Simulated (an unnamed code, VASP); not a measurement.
**Two plane-wave programs on ZnSe**

INCAR

```
PREC = Accurate
ENCUT = 400
EDIFF = 1E-6
ISMEAR = 0
SIGMA = 0.02
LREAL = False
LASPH = True
NELM = 120
ALGO = Normal
ISIF = 2
LWAVE = False
LCHARG = False
LDIPOL = True
IDIPOL = 3
DIPOL = 0.5 0.5 0.500
GGA = PE
IVDW = 12
NBANDS = 16
GGA_COMPAT = False
NELMDL = -8
```

KPOINTS

```
regular mesh
0
Gamma
  9 9 1
```

Contents of POSCAR:

```
ZnSe
1.0
    4.2030000000      0.0000000000      0.0000000000
   -2.1015000000      3.6399047721      0.0000000000
    0.0000000000      0.0000000000     28.0000000000
Zn Se
1 1
Direct
    0.3333333333      0.6666666667      0.5101964286
    0.6666666667      0.3333333333      0.4898035714
```

Input for the unnamed code:

```yaml
crystal:
  lattice:
    - [4.203, 0.0, 0.0]
    - [-2.1015, 3.6399047721, 0.0]
    - [0.0, 0.0, 28.0]
  atoms:
    - { symbol: Zn, position: [0.3333333333, 0.6666666667, 0.5101964286] }
    - { symbol: Se, position: [0.6666666667, 0.3333333333, 0.4898035714] }
  periodic: [true, true, false]
basis:
  ecutwfc: 420
kpoints:
  mp_grid: { grid: [9, 9, 1] }
hamiltonian:
  xc: pbe
  dispersion: d3bj
scf:
  occupations: { method: gaussian, width: 0.02 }
output:
  forces: true
  stress: true
  eigenvalues: true
```

Alike in both runs: task single point; functional PBE; dispersion D3(BJ); k mesh 9 × 9 × 1; occupations gaussian, width 0.02 eV; no spin polarisation.

```csv
,VASP,unnamed code
version,VASP 6.6.1,unnamed code
potentials or method,"VASP PAW PBE potentials, release 64 (Zn, Se), cutoff 400 eV","scalar-relativistic, plane waves, PAW"
valence electrons in the cell,18,28
```

The unnamed code gave:

```
gap on the k mesh at the Fermi level (eV) : 1.63
least direct gap on the mesh (eV)         : 1.63
rms of the force components (eV/Å)        : 0.339
```

**Question.** Estimate VASP's values.

**Answer.** gap on the k mesh at the Fermi level (eV): 1.63; least direct gap on the mesh (eV): 1.63; rms of the force components (eV/Å): 0.334.

Atom by atom the forces differ by 0.004 eV/Å (rms over components). VASP's potentials hold 18 valence electrons a cell and the unnamed code's 28, so a difference there can come from the potentials and not from the codes.

Time and hardware:

|  | unnamed code | VASP |
| --- | --- | --- |
| wall time | 10 s | not given |
| run on | 1 thread | 1 core |
| processor | Arm Neoverse V1 | Intel Xeon 8259CL |
| launch command | `dft run input.yaml --threads 1 --pin off --max-ram 3072MiB --backend cpu --events-out ev --progress --plain --runs-dir out` | `mpirun -np 1 vasp_std > vasp.out` |

Each time is that of a single run on a shared host, so it is rough. A run may also have computed things that aren't shown. The unnamed code was a development build. These times show the scale of the cost.
